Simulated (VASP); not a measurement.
Runs of VASP 6.6.1 on As. The structure is that of space group R-3m (No. 166), or close to it. The cells are those of the table. 

| cell | gap on the mesh (eV) | pressure (GPa) | largest force (eV/Å) |
| --- | --- | --- | --- |
| a = 4.162 Å, angles 52.0°, 2 atoms | none | (c) | 0.27 |
| a = 4.028 Å, angles 53.8°, 2 atoms | none | 6.1 | 0.69 |
| a = 4.195 Å, angles 53.2°, 2 atoms | none | (a) | 0.15 |
| a = 4.053 Å, angles 57.1°, 2 atoms | none | -4.1 | 0.11 |
| a = 4.089 Å, angles 53.8°, 2 atoms | none | (d) | 0.31 |
| a = 4.072 Å, angles 53.2°, 2 atoms | none | (b) | 0.56 |
| a = 3.983 Å, angles 54.5°, 2 atoms | none | 7.5 | 0.83 |
| a = 4.018 Å, angles 55.8°, 2 atoms | none | 0.9 | 0.42 |
| a = 4.117 Å, angles 52.6°, 2 atoms | none | 3.5 | 0.42 |
| a = 4.141 Å, angles 55.7°, 2 atoms | none | -5.6 | 0.13 |
| a = 4.000 Å, angles 55.1°, 2 atoms | none | 4.0 | 0.60 |

Alike in all rows: task single point; level LDA; potentials or basis VASP PAW LDA potentials, release 64 (As); no spin polarisation; k mesh 15 × 15 × 15; cutoff (eV) 520; smearing gaussian 0.15 eV.

Problem. Fill in the values left out.

Solution. (a) -2.8; (b) 4.7; (c) 2.3; (d) 1.7.

Caveats: the cell stands under pressure (at least some runs); the cell stands under tension (at least some runs).

A k mesh can miss the band edges, and the runs leave out spin-orbit coupling on As.

A gap of «none» marks levels without a gap at the run's occupations.

Cost: 11 timed runs behind this (LDA single point; inputs of 2 atoms) took 56 to 88 s of wall time each (median 72 s), on one MPI rank of Intel Xeon Platinum 8488C (Sapphire Rapids). Launch command: `mpirun -np 1 vasp_std > vasp.out`. The hosts were shared with other jobs.
